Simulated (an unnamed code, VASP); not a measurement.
# CsCl in VASP and in the unnamed code

```
Cs Cl
1.0
     0.00000    3.65040    3.51000
     3.65040    0.00000    3.51000
     3.65040    3.65040    0.00000
Cs Cl
1 1
Direct
  0.00000 0.00000 0.00000
  0.50000 0.50000 0.50000
```

Change from the starting cell: strain +0.040 along x and y, +0.000 along z, atoms carried along.

Alike in both runs: task single point; functional PBEsol; k mesh 6 × 6 × 6; occupations gaussian, width 0.05 eV; no spin polarisation.

|  | VASP | unnamed code |
| --- | --- | --- |
| version | VASP 6.6.1 | unnamed code |
| potentials or method | VASP PAW PBE potentials, release 64 (Cs_sv, Cl), cutoff 500 eV | scalar-relativistic, plane waves, PAW |
| valence electrons in the cell | 16 | 16 |

```csv
,VASP,unnamed code,unnamed code less VASP
gap on the k mesh at the Fermi level (eV),4.53,4.54,+0.010
least direct gap on the mesh (eV),4.53,4.54,+0.011
pressure (GPa),-1.3,-1.3,0.00
"traceless stress, the component that is largest in VASP (GPa)",0.35,0.33,-0.015
```

VASP's potentials were made for PBE, not for PBEsol.

Neither program's run includes spin-orbit coupling.
